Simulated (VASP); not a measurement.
Set up this calculation in VASP 6.6.1, as the native input.

- Task: relaxation of cell and atoms
- Functional: LDA
- Potentials or basis: VASP PAW LDA potentials, release 64 (Ir)
- Cutoff: 500 eV
- k mesh: 17 × 17 × 17
- Occupations: methfessel-paxton, width 0.05 eV
- Spin: no spin polarisation
- Target pressure: 10 GPa
- Dipole correction: no
- Further INCAR settings: ALGO = Normal; EDIFF = 1e-07; IBRION = 2; EDIFFG = -0.01; NSW = 50; ISIF = 3

The structure of Ir lies in POSCAR:

```
Ir
1.0
    2.4900000000      0.0000000000      0.0000000000
    0.0000000000      2.4900000000      0.0000000000
    0.0000000000      0.0000000000      2.4900000000
Ir
1
Direct
    0.0000000000      0.0000000000      0.0000000000
```

This isn't the form of Ir at room conditions, which is fcc.

The input as run:

INCAR

```
SYSTEM = Ir
PREC = Accurate
ENCUT = 500
EDIFF = 1E-7
ISMEAR = 1
SIGMA = 0.05
LREAL = .FALSE.
LASPH = .TRUE.
NELM = 120
ALGO = Normal
ISIF = 3
LWAVE = .FALSE.
LCHARG = .FALSE.
IBRION = 2
NSW = 50
EDIFFG = -0.01
PSTRESS = 100.0
GGA_COMPAT = .FALSE.
NELMIN = 4
```

KPOINTS

```
Automatic mesh
0
G
  17 17 17
  0 0 0
```

Potentials or basis: VASP PAW LDA potentials, release 64 (Ir).

Command:

```console
$ cat potpaw_LDA.64/Ir/POTCAR > POTCAR
$ mpirun -np 1 vasp_std > vasp.out
```

Results of the run:

```json
{
  "Relaxed volume": "15.68 Å³/atom",
  "Relaxed cell": "a = 2.503 Å, b = 2.503 Å, c = 2.503 Å, α = 90.00°, β = 90.00°, γ = 90.00°",
  "Space group after relaxing (to 0.1 Å)": "Pm-3m (No. 221)",
  "Energy change on relaxing (the run minimises the enthalpy)": "-19.5 meV/atom",
  "Ionic steps": "4",
  "Pressure after relaxing": "10.0 GPa",
  "Band gap on the k mesh": "zero (an odd number of electrons rules out a gap without spin polarisation)"
}
```

Caveat: the cell is relaxed towards a set pressure, so the run minimises the enthalpy, not the energy; spin-orbit coupling is left out, which moves the levels of the heavy elements.

Run time: 42 s on 1 thread of Intel Xeon 8481C, on a shared host, peak memory 0.13 GiB.
